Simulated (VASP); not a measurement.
Input of a VASP 6.6.1 run:

Contents of INCAR:

```
SYSTEM = CrTeS
PREC = Accurate
ENCUT = 500
EDIFF = 1E-7
ISMEAR = -1
SIGMA = 0.02
LREAL = .FALSE.
LASPH = .TRUE.
NELM = 120
ALGO = Normal
ISIF = 3
LWAVE = .FALSE.
LCHARG = .FALSE.
LDIPOL = .TRUE.
IDIPOL = 3
DIPOL = 0.5 0.5 0.500
GGA = PE
IBRION = 2
NSW = 80
EDIFFG = -0.005
GGA_COMPAT = .FALSE.
NELMIN = 4
NELMDL = -8
LATTICE_CONSTRAINTS = .TRUE. .TRUE. .FALSE.
```

The input KPOINTS:

```
Automatic mesh
0
G
  12 12 1
  0 0 0
```

The input POSCAR:

```
CrTeS
1.0
    3.4567698200      0.0000000000      0.0000000000
   -1.7283849100      2.9936504792      0.0000000000
    0.0000000000      0.0000000000     18.0000000000
Cr S Te
1 1 1
Direct
    0.3333333333      0.6666666667      0.5000000000
    0.6666666667      0.3333333333      0.5937531622
    0.6666666667      0.3333333333      0.4062468378
```

Potentials or basis: VASP PAW PBE potentials, release 64 (Cr_pv, S, Te).

Run with:

```sh
$ cat potpaw_PBE.64/Cr_pv/POTCAR potpaw_PBE.64/S/POTCAR potpaw_PBE.64/Te/POTCAR > POTCAR
$ mpirun -np 1 vasp_std > vasp.out
```

Q: Predict the relaxed cell.

A: a = 3.272 Å, b = 3.272 Å, c = 18.000 Å, α = 90.00°, β = 90.00°, γ = 120.00°.

Q: Predict the band gap on the k mesh.

A: 0.26 eV (least direct gap 0.74 eV).

Q: What does it give for the space group after relaxing (to 0.1 Å)?

A: P3m1 (No. 156).

Step by step:
| step | energy change (eV) | largest force (eV/Å) | pressure (GPa) | volume (Å³) |
| --- | --- | --- | --- | --- |
| 1 | 0.0000 | 3.0700 | -3.66 | 186.27 |
| 2 | -0.8285 | 0.4015 | 0.01 | 163.61 |
| 3 | -0.8288 | 0.3186 | 0.14 | 163.20 |
| 4 | -0.8385 | 0.2342 | -0.16 | 165.94 |
| 5 | -0.8386 | 0.2423 | -0.19 | 166.22 |
| 6 | -0.8418 | 0.0688 | -0.08 | 166.77 |
| 7 | -0.8420 | 0.0215 | -0.04 | 166.95 |
| 8 | -0.8420 | 0.0209 | -0.03 | 166.96 |
| 9 | -0.8420 | 0.0126 | 0.02 | 166.80 |
| 10 | -0.8420 | 0.0023 | 0.00 | 166.86 |

Caveat: the relaxation moved the vacuum too, so the length across it says nothing of the material; spin-orbit coupling is left out, which moves the levels of the heavy elements. Spin polarisation is off, so any magnetic state and its effect on volume and gap are missing.

The PBE cell relaxation behind this (3 atoms in its input) took 5.1 min on one MPI rank of Intel Xeon 6975P-C (Granite Rapids). The host was shared, so the time is rough.
